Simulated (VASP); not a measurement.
WS2, 3 atoms in the cell. The cell holds a sheet with vacuum, 3 atoms: a = 3.131 Å, b = 3.131 Å, c = 30.080 Å, α = 90.00°, β = 90.00°, γ = 120.00°. 

```yaml
Program: VASP 6.6.1
Task: single point
Functional: PBEsol
Dispersion: D4
Potentials_or_basis: VASP PAW PBE potentials, release 64 (S, W_sv)
Cutoff: 400 eV
k_mesh: 12 × 12 × 1
Occupations: gaussian, width 0.03 eV
Spin: no spin polarisation
Dipole_correction: yes
Further_INCAR_settings: ALGO = Normal; EDIFF = 1e-06; NBANDS = 20; NELMDL = -8
```

Potentials or basis: VASP PAW PBE potentials, release 64 (S, W_sv).

Run with:

```bash
$ cat potpaw_PBE.64/S/POTCAR potpaw_PBE.64/W_sv/POTCAR > POTCAR
$ mpirun -np 1 vasp_std > vasp.out
```

Hardware: 1 thread of Intel Xeon 8481C, with other jobs on the host.

Question: How long does it take, and how much memory?

Answer: Wall time 92 s on 1 thread of Intel Xeon 8481C (shared host), peak memory 0.28 GiB. Counts: scf iterations 27, k points 19.
